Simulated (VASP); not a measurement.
## Ga2O3: single point with r2SCAN

Ga2O3:

```
Ga O
1.0
     6.12776   -1.51982    0.00189
     6.12776    1.51982    0.00189
    -1.38895    0.00000    5.64025
Ga O
4 6
Direct
  0.34121 0.34121 0.68571
  0.65879 0.65879 0.31429
  0.90954 0.90954 0.20539
  0.09046 0.09046 0.79461
  0.50370 0.50370 0.74375
  0.49630 0.49630 0.25625
  0.82665 0.82665 0.43647
  0.17335 0.17335 0.56353
  0.83583 0.83583 0.89092
  0.16417 0.16417 0.10908
```

```json
{
 "Program": "VASP 6.6.1",
 "Task": "single point",
 "Functional": "r2SCAN",
 "Potentials or basis": "VASP PAW PBE potentials, release 64 (Ga_d, O)",
 "Cutoff": "520 eV",
 "k mesh": "9 × 9 × 5",
 "Occupations": "fermi-dirac, width 0.05 eV",
 "Spin": "no spin polarisation",
 "Dipole correction": "no",
 "Further INCAR settings": "ALGO = Normal; EDIFF = 1e-06; NBANDS = 55"
}
```

The pressure is 1.8 GPa, the largest force is 0.089 eV/Å and the band gap on the k mesh is 3.01 eV (least direct gap 3.03 eV).

Forces in eV/Å, atoms in the order of the input:
```
Ga   0.022  0.000 -0.054
Ga  -0.022  0.000  0.054
Ga  -0.019  0.000 -0.005
Ga   0.019  0.000  0.005
O   -0.083  0.000 -0.032
O    0.083  0.000  0.032
O   -0.030  0.000  0.057
O    0.030  0.000 -0.057
O   -0.064  0.000 -0.027
O    0.064  0.000  0.027
```

Stress tensor (GPa, compression positive):
```
1.71 0.00 0.05
0.00 2.04 0.00
0.05 0.00 1.73
```

Levels at points of the mesh, in eV from the valence-band top:
| k point | band 42 | band 43 | band 44 | band 45 | band 46 | band 47 |
| --- | --- | --- | --- | --- | --- | --- |
| (0.00, 0.00, 0.00) | -0.48 | -0.27 | -0.02 | 3.01 | 6.38 | 7.43 |

Run time: 2.5 h on 1 thread of Oxide Virtual Turin-like Processor (shared host), peak memory 0.64 GiB.

Caveat: the PAW data sets were made with another functional, which shifts forces and pressure a little. A k mesh can miss the band edges.
